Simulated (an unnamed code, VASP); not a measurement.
**One calculation of TaCo, two programs**

File INCAR:

```
SYSTEM = TaCo
PREC = Accurate ; ENCUT = 600
EDIFF = 1E-6 ; ISMEAR = 0
SIGMA = 0.15 ; LREAL = .False.
LASPH = .True. ; NELM = 200
ALGO = Normal ; ISIF = 2
LWAVE = .False. ; LCHARG = .False.
ISPIN = 2 ; MAGMOM = 0 1.8
LORBIT = 11 ; LMAXMIX = 4
GGA = CA ; NBANDS = 21
GGA_COMPAT = .False.
```

The input KPOINTS:

```
Automatic mesh
0
Gamma
  9 9 9
  0 0 0
```

The input POSCAR:

```
TaCo
1.0
    3.1383864864      0.0000000000      0.0000000000
    0.0000000000      3.1383864864      0.0000000000
    0.0000000000      0.0000000000      3.1383864864
Ta Co
1 1
Direct
    0.0000000000      0.0000000000      0.0000000000
    0.5000000000      0.5000000000      0.5000000000
```

Input for the unnamed code:

```yaml
crystal:
  lattice:
    - [3.138386486428938, 0.0, 0.0]
    - [0.0, 3.138386486428938, 0.0]
    - [0.0, 0.0, 3.138386486428938]
  atoms:
    - { symbol: Ta, position: [0.0, 0.0, 0.0] }
    - { symbol: Co, position: [0.5, 0.5, 0.5], spin: 1.8 }
basis:
  ecutwfc: 500.0
kpoints:
  mp_grid:
    grid: [9, 9, 9]
hamiltonian:
  xc: lda
magnetization:
  spin_polarized: true
scf:
  convergence:
    dr2_threshold: 1.0e-09
  occupations:
    method: gaussian
    width: 0.15
output:
  stress: true
```

Alike in both runs: task single point; functional LDA; k mesh 9 × 9 × 9; occupations gaussian, width 0.15 eV; collinear spin.

|  | VASP | unnamed code |
| --- | --- | --- |
| version | VASP 6.6.1 | unnamed code |
| potentials or method | VASP PAW LDA potentials, release 64 (Ta_pv, Co), cutoff 600 eV | plane waves, PAW |
| valence electrons in the cell | 20 | 30 |

```tsv
	VASP	unnamed code	unnamed code less VASP
pressure (GPa)	-25.8	-25.1	+0.65
net moment per atom (μB)	0.40	0.62	+0.220
size of the moment on the site where the two differ most (μB)	0.70	1.08	+0.385
```

The net moments are unlike, so the other rows may belong to different states. LDA's correlation is that of Perdew and Zunger in VASP and of Perdew and Wang (1992) in the unnamed code. Site moments also hang on the region over which each program counts them. VASP's potentials hold 20 valence electrons a cell and the unnamed code's 30, so a difference there can come from the potentials and not from the codes. The unnamed code's warnings: stress scf threshold loose.

Spin-orbit coupling is off throughout.
